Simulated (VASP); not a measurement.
# PaB (Fm-3m) in VASP: further runs, part 2 of 2

VASP 6.6.1. Earlier steps stand in the parts before.

**4. Single point, PBE+U, collinear spin, zero start (19.05 Å³/atom)**

This run uses another cell than the first one, of 19.05 Å³/atom.

Contents of INCAR:

```
SYSTEM = PaB
PREC = Accurate
ENCUT = 520
EDIFF = 1E-7
ISMEAR = 0
SIGMA = 0.05
LREAL = .FALSE.
LASPH = .TRUE.
NELM = 150
ALGO = Normal
ISIF = 2
LWAVE = .FALSE.
LCHARG = .TRUE.
ISPIN = 2
MAGMOM = 0 0
LORBIT = 11
LMAXMIX = 6
LDAU = .TRUE.
LDAUTYPE = 2
LDAUL = 3 -1
LDAUU = 3 0
LDAUJ = 0 0
LDAUPRINT = 1
GGA = PE
LELF = .TRUE.
LVHAR = .TRUE.
NBANDS = 19
```

Contents of KPOINTS:

```
Automatic mesh
0
G
  10 10 10
  0 0 0
```

Contents of POSCAR:

```
PaB
1.0
    0.0000000000      2.6707709979      2.6707709979
    2.6707709979      0.0000000000      2.6707709979
    2.6707709979      2.6707709979      0.0000000000
Pa B
1 1
Direct
    0.5000000000      0.5000000000      0.5000000000
    0.0000000000      0.0000000000      0.0000000000
```

Potentials or basis: VASP PAW PBE potentials, release 64 (Pa, B).

Launch:

```
$ cat potpaw_PBE.64/Pa/POTCAR potpaw_PBE.64/B/POTCAR > POTCAR
$ mpirun -np 1 vasp_std > vasp.out
```

OUTCAR:

```text
SYSTEM = PaB
   PREC = Accurate
   ENCUT = 520
   EDIFF = 1E-7
   ISMEAR = 0
   LREAL = .FALSE.
   LASPH = .TRUE.
   NELM = 150
   ISIF = 2
   ISPIN = 2
   LORBIT = 11
   GGA = PE

 ion  position               nearest neighbor table
   1  0.500  0.500  0.500-   2 2.67   2 2.67   2 2.67   2 2.67   2 2.67   2 2.67
   2  0.000  0.000  0.000-   1 2.67   1 2.67   1 2.67   1 2.67   1 2.67   1 2.67

  LATTYP: Found a face centered cubic cell.
 ALAT       =     5.3415419958

  Lattice vectors:

 A1 = (   0.0000000000,   2.6707709979,   2.6707709979)
 A2 = (   2.6707709979,   0.0000000000,   2.6707709979)
 A3 = (   2.6707709979,   2.6707709979,   0.0000000000)

Analysis of symmetry for initial positions (statically):
=====================================================================
 Subroutine PRICEL returns:
 Original cell was already a primitive cell.

 Routine SETGRP: Setting up the symmetry group for a
 face centered cubic supercell.

 Subroutine GETGRP returns: Found 48 space group operations
 (whereof 48 operations were pure point group operations)
 out of a pool of 48 trial point group operations.

The static configuration has the point symmetry O_h .

Analysis of symmetry for dynamics (positions and initial velocities):
=====================================================================
 Subroutine PRICEL returns:
 Original cell was already a primitive cell.

 Routine SETGRP: Setting up the symmetry group for a
 face centered cubic supercell.

 Subroutine GETGRP returns: Found 48 space group operations
 (whereof 48 operations were pure point group operations)
 out of a pool of 48 trial point group operations.

The dynamic configuration has the point symmetry O_h .

Analysis of structural, dynamic, and magnetic symmetry:
=====================================================================
 Subroutine PRICEL returns:
 Original cell was already a primitive cell.

 Routine SETGRP: Setting up the symmetry group for a
[... 171 lines left out ...]
 -0.0000  0.0000 -0.0000  0.0000  0.0000  0.0352 -0.0000
  0.0000 -0.0000 -0.0000  0.0000 -0.0209 -0.0000  0.0622

 occupancies and eigenvectors

  o =  0.0245  v =  0.0000  0.0000  0.0000  0.0000  0.0000  0.0000  0.0000  0.0000  1.0000  0.0000  0.0000  0.0000 -0.0000 -0.0000      0.0000  0.0000  0.0000  0.0000  0.0000  0.0000  0.0000  0.0000  0.0000  0.0000  0.0000  0.0000  0.0000  0.0000
  o =  0.0245  v = -0.0000 -1.0000  0.0000  0.0000 -0.0000  0.0000 -0.0000  0.0000  0.0000  0.0000  0.0000  0.0000  0.0000  0.0000      0.0000  0.0000  0.0000  0.0000  0.0000  0.0000  0.0000  0.0000  0.0000  0.0000  0.0000  0.0000  0.0000  0.0000
  o =  0.0352  v =  0.0000  0.0000  0.0000  0.0000  0.0000  0.0000  0.0000  0.0000 -0.0000 -0.0000  0.0000  0.4400 -0.8308  0.3409      0.0000  0.0000  0.0000  0.0000  0.0000  0.0000  0.0000  0.0000  0.0000  0.0000  0.0000  0.0000  0.0000  0.0000
  o =  0.0352  v =  0.0000  0.0000  0.0000  0.0000  0.0000  0.0000  0.0000  0.6124  0.0000 -0.7906  0.0000 -0.0000  0.0000 -0.0000      0.0000  0.0000  0.0000  0.0000  0.0000  0.0000  0.0000  0.0000  0.0000  0.0000  0.0000  0.0000  0.0000  0.0000
  o =  0.0352  v =  0.0000  0.0000  0.0000  0.0000  0.0000  0.0000  0.0000  0.0000 -0.0000 -0.0000 -0.0000  0.6568  0.5566  0.5087      0.0000  0.0000  0.0000  0.0000  0.0000  0.0000  0.0000  0.0000  0.0000  0.0000  0.0000  0.0000  0.0000  0.0000
  o =  0.0352  v = -0.0123  0.0000  0.0159 -0.0000  0.1959  0.9686  0.1517  0.0000  0.0000  0.0000  0.0000  0.0000  0.0000  0.0000      0.0000  0.0000  0.0000  0.0000  0.0000  0.0000  0.0000  0.0000  0.0000  0.0000  0.0000  0.0000  0.0000  0.0000
  o =  0.0352  v = -0.6121  0.0000  0.7903  0.0000 -0.0180 -0.0149 -0.0139  0.0000  0.0000  0.0000  0.0000  0.0000  0.0000  0.0000      0.0000  0.0000  0.0000  0.0000  0.0000  0.0000  0.0000  0.0000  0.0000  0.0000  0.0000  0.0000  0.0000  0.0000
  o =  0.0352  v = -0.0112 -0.0000  0.0145 -0.0000  0.7657 -0.2481  0.5931  0.0000  0.0000  0.0000  0.0000  0.0000  0.0000  0.0000      0.0000  0.0000  0.0000  0.0000  0.0000  0.0000  0.0000  0.0000  0.0000  0.0000  0.0000  0.0000  0.0000  0.0000
  o =  0.0784  v =  0.0000  0.0000  0.0000  0.9952  0.0601 -0.0000 -0.0776  0.0000  0.0000  0.0000  0.0000  0.0000  0.0000  0.0000      0.0000  0.0000  0.0000  0.0000  0.0000  0.0000  0.0000  0.0000  0.0000  0.0000  0.0000  0.0000  0.0000  0.0000
  o =  0.0784  v =  0.7906  0.0000  0.6124 -0.0000  0.0000 -0.0000 -0.0000  0.0000  0.0000  0.0000  0.0000  0.0000  0.0000  0.0000      0.0000  0.0000  0.0000  0.0000  0.0000  0.0000  0.0000  0.0000  0.0000  0.0000  0.0000  0.0000  0.0000  0.0000
  o =  0.0784  v = -0.0000 -0.0000 -0.0000 -0.0982  0.6094 -0.0000 -0.7868  0.0000  0.0000  0.0000  0.0000  0.0000  0.0000  0.0000      0.0000  0.0000  0.0000  0.0000  0.0000  0.0000  0.0000  0.0000  0.0000  0.0000  0.0000  0.0000  0.0000  0.0000
  o =  0.0784  v =  0.0000  0.0000  0.0000  0.0000  0.0000  0.0000  0.0000  0.0000  0.0000 -0.0000 -0.9896  0.0883 -0.0000 -0.1140      0.0000  0.0000  0.0000  0.0000  0.0000  0.0000  0.0000  0.0000  0.0000  0.0000  0.0000  0.0000  0.0000  0.0000
  o =  0.0784  v =  0.0000  0.0000  0.0000  0.0000  0.0000  0.0000  0.0000 -0.7906  0.0000 -0.6124  0.0000 -0.0000  0.0000 -0.0000      0.0000  0.0000  0.0000  0.0000  0.0000  0.0000  0.0000  0.0000  0.0000  0.0000  0.0000  0.0000  0.0000  0.0000
  o =  0.0784  v =  0.0000  0.0000  0.0000  0.0000  0.0000  0.0000  0.0000  0.0000 -0.0000  0.0000  0.1442  0.6060  0.0000 -0.7823      0.0000  0.0000  0.0000  0.0000  0.0000  0.0000  0.0000  0.0000  0.0000  0.0000  0.0000  0.0000  0.0000  0.0000

 number of electron      16.0000001 magnetization      -0.0000084

 Free energy of the ion-electron system (eV)
  ---------------------------------------------------
  ext. energy  EPLUGINS =         0.00000000
  ---------------------------------------------------
  free energy    TOTEN  =       -14.88453817 eV

  energy without entropy =      -14.88110639  energy(sigma->0) =      -14.88282228

 E-fermi :   9.0072     XC(G=0): -11.3393

 val. band max:        8.9904927975   @ k =   0.4000   0.3000   0.0000
 cond. band min:       9.0183573724   @ k =  -0.4000   0.4000   0.1000
 fundamental gap:      0.0278645749
 Fermi energy:         9.0072142862

 spin component 1

 k-point     1 :       0.0000    0.0000    0.0000
  band No.  band energies     occupation
      1     -33.7946      1.00000
      2      -9.3525      1.00000
      3      -9.3525      1.00000
      4      -9.3525      1.00000
      5       1.2544      1.00000
      6       8.6559      1.00000
[... 1049 lines left out ...]
     18      15.7760      0.00000
     19      16.1510      0.00000

 [... further k-points ...]

------------------------ aborting loop because EDIFF is reached ----------------------------------------

  FORCE on cell =-STRESS in cart. coord.  units (eV):
  Direction    XX          YY          ZZ          XY          YZ          ZX
  --------------------------------------------------------------------------------------
  -------------------------------------------------------------------------------------
  Total       -1.1989016     -1.1989016     -1.1989016      0.0000000     -0.0000000      0.0000000
  in kB      -50.4143499    -50.4143499    -50.4143499      0.0000000     -0.0000000      0.0000000
  external PRESSURE =     -50.4143499 kB  Pullay stress =       0.0000000 kB

 VOLUME and BASIS-vectors are now :
 -----------------------------------------------------------------------------
  energy-cutoff  :      520.00
  volume of cell :       38.10
      direct lattice vectors                 reciprocal lattice vectors
     0.000000000  2.670770998  2.670770998    -0.187211858  0.187211858  0.187211858
     2.670770998  0.000000000  2.670770998     0.187211858 -0.187211858  0.187211858
     2.670770998  2.670770998  0.000000000     0.187211858  0.187211858 -0.187211858

 POSITION                                       TOTAL-FORCE (eV/Angst)
 -----------------------------------------------------------------------------------
      2.67077      2.67077      2.67077         0.000000     -0.000000     -0.000000
      0.00000      0.00000      0.00000         0.000000      0.000000      0.000000
 -----------------------------------------------------------------------------------
    total drift:                                0.000000      0.000000      0.000000

  FREE ENERGIE OF THE ION-ELECTRON SYSTEM (eV)
  ---------------------------------------------------
  free  energy   TOTEN  =       -14.8845381703 eV

  energy  without entropy=      -14.8811063851  energy(sigma->0) =      -14.88282228

 total charge

# of ion       s       p       d       f       tot
--------------------------------------------------
    1        2.201   5.998   1.540   0.724  10.463
    2        0.744   1.017   0.000   0.000   1.761
--------------------------------------------------
tot          2.945   7.015   1.540   0.724  12.224

 magnetization (x)

# of ion       s       p       d       f       tot
--------------------------------------------------
    1        0.000  -0.000  -0.000   0.000   0.000
    2       -0.000  -0.000   0.000   0.000  -0.000
--------------------------------------------------
tot          0.000  -0.000  -0.000   0.000   0.000
```

Run time: 74 s. Hardware: 1 thread of Intel Xeon Platinum 8375C at 2.90GHz (Ice Lake), shared host; peak memory 0.22 GiB.

Results:

| Quantity | Value |
| --- | --- |
| Free energy | -14.8845 eV |
| Pressure | -5.0 GPa |
| Band gap on the k mesh | zero (filled and empty bands overlap) |
| Net moment | 0.00 μB per cell |
| Valence electrons inside the program's atomic spheres | Pa 10.46; B 1.76 |

Eigenvalues of the final occupation matrices:
| site | spin | trace | eigenvalues |
| --- | --- | --- | --- |
| site 1 f | 1 | 0.37 | 0.02 0.04 0.04 0.04 0.08 0.08 0.08 |
| site 1 f | 2 | 0.37 | 0.02 0.04 0.04 0.04 0.08 0.08 0.08 |

Caveat: the cell stands under tension; spin-orbit coupling is left out, which moves the levels of the heavy elements; the U is typed as a test and isn't derived for this compound.

**5. Overview**

```tsv
spin	cell	k mesh for the DOS	occupations for the DOS	gap on the mesh (eV)	pressure (GPa)	moment (μB)
collinear	a = 3.728 Å, angles 60.0°, 2 atoms	15 × 15 × 15	tetrahedron	-	-	0.00
collinear	a = 3.689 Å, angles 60.0°, 2 atoms	-	-	none	4.7	0.00
collinear, zero start	a = 3.777 Å, angles 60.0°, 2 atoms	-	-	none	-5.0	0.00
```

Alike in all rows: task single point; level PBE+U; potentials or basis VASP PAW PBE potentials, release 64 (Pa, B); Pa f U = 3.0 eV; k mesh 10 × 10 × 10; cutoff (eV) 520; smearing gaussian 0.05 eV.

Caveats: spin-orbit coupling is left out, which moves the levels of the heavy elements; the U is typed as a test and isn't derived for this compound; the cell stands under pressure (at least some runs); the cell stands under tension (at least some runs).

Absolute energies hang on the potentials; compare differences alone.

The gap in the log of VASP goes by the Fermi energy; the results here count the filled bands.